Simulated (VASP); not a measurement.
ScAl3As4:

```
CELL_PARAMETERS angstrom
5.98506 0.00000 0.00000
0.00000 5.98506 0.00000
0.00000 0.00000 5.98506
ATOMIC_POSITIONS crystal
Sc 0.00000 0.00000 0.00000
Al 0.00000 0.00000 0.50000
Al 0.00000 0.50000 0.00000
Al 0.50000 0.00000 0.00000
As 0.20900 0.20900 0.20900
As 0.20900 0.79100 0.79100
As 0.79100 0.20900 0.79100
As 0.79100 0.79100 0.20900
```

The cell was generated, and may not be a known phase.

```yaml
Program: VASP 6.6.1
Task: relaxation of cell and atoms
Functional: PBE
Potentials_or_basis: VASP PAW PBE potentials, release 64 (Sc_sv, Al, As)
Cutoff: 500 eV
k_mesh: 3 × 3 × 3
Occupations: gaussian, width 0.2 eV
Spin: no spin polarisation
```

At the start: pressure 14.8 GPa; volume 26.80 Å³/atom.

Where does the relaxation end?

Over 9 steps the energy falls by 799.2 meV/atom and the volume is 25.27 Å³/atom (-5.7 %); space group P-43m (No. 215, to 0.1 Å) before and after.

Step by step:
| step | energy change (eV) | largest force (eV/Å) | pressure (GPa) | volume (Å³) |
| --- | --- | --- | --- | --- |
| 1 | 0.0000 | 8.0550 | 14.80 | 214.39 |
| 2 | -3.0365 | 1.1101 | -8.54 | 300.76 |
| 3 | -4.8515 | 0.9949 | -3.92 | 260.21 |
| 4 | -4.8594 | 1.1361 | -3.57 | 258.45 |
| 5 | -4.8598 | 1.2342 | -3.33 | 257.27 |
| 6 | -5.5156 | 1.1514 | -2.30 | 238.66 |
| 7 | -6.1936 | 1.0525 | 2.84 | 200.36 |
| 8 | -6.3554 | 0.4103 | -1.34 | 203.04 |
| 9 | -6.3935 | 0.0049 | -0.15 | 202.20 |

Final structure:
```cif
data_structure
_symmetry_space_group_name_H-M 'P 1'
_symmetry_Int_Tables_number 1
_cell_length_a 5.8694
_cell_length_b 5.8694
_cell_length_c 5.8694
_cell_angle_alpha 90.000
_cell_angle_beta 90.000
_cell_angle_gamma 90.000
_cell_volume 202.20
loop_
_atom_site_label
_atom_site_type_symbol
_atom_site_fract_x
_atom_site_fract_y
_atom_site_fract_z
_atom_site_occupancy
Sc1 Sc 0.00000 0.00000 0.00000 1
Al1 Al 0.00000 0.00000 0.50000 1
Al2 Al 0.00000 0.50000 0.00000 1
Al3 Al 0.50000 0.00000 0.00000 1
As1 As 0.25985 0.25985 0.25985 1
As2 As 0.25985 0.74015 0.74015 1
As3 As 0.74015 0.25985 0.74015 1
As4 As 0.74015 0.74015 0.25985 1
```

The PBE cell relaxation behind this (8 atoms in its input) took 8.6 min on one MPI rank of Intel Xeon 8481C. Command: `mpirun -np 1 vasp_std > vasp.out`. The host was shared, so the time is rough.
